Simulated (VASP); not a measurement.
Te:

```
Te
1.0
     4.53027    0.00000    0.00000
    -2.26514    3.92333    0.00000
     0.00000    0.00000    5.93743
Te
3
Direct
  0.26840 0.00000 0.33333
  0.00000 0.26840 0.66667
  0.73160 0.73160 0.00000
```

Base run:

```yaml
Program: VASP 6.6.1
Functional: PBE
Potentials_or_basis: VASP PAW PBE potentials, release 64 (Te)
Cutoff: 500 eV
k_mesh: 8 × 8 × 6
Occupations: gaussian, width 1 eV
Spin: no spin polarisation
```

Its results: band gap on the k mesh 0.47 eV (least direct gap 0.59 eV); pressure 0.6 GPa.

**Question.** The run is repeated on the same cell with these changes: occupations from gaussian, width 1 eV to methfessel-paxton, width 0.01 eV. What comes out?

**Answer.** Band gap on the k mesh 0.46 eV (least direct gap 0.58 eV); pressure 0.0 GPa.

Caveats: spin-orbit coupling is left out, which moves the levels of the heavy elements; so wide a smearing shifts energies and pressures (at least some runs).

A k mesh can miss the band edges.

Cost: of two timed runs behind this (PBE single point; inputs of 3 atoms), the shorter took 89 s of wall time and the longer 97 s, on one MPI rank of Intel Xeon (Emerald Rapids) or Intel Xeon 8481C. Launch command: `mpirun -np 1 vasp_std > vasp.out`. The hosts were shared with other jobs, which can slow a run.
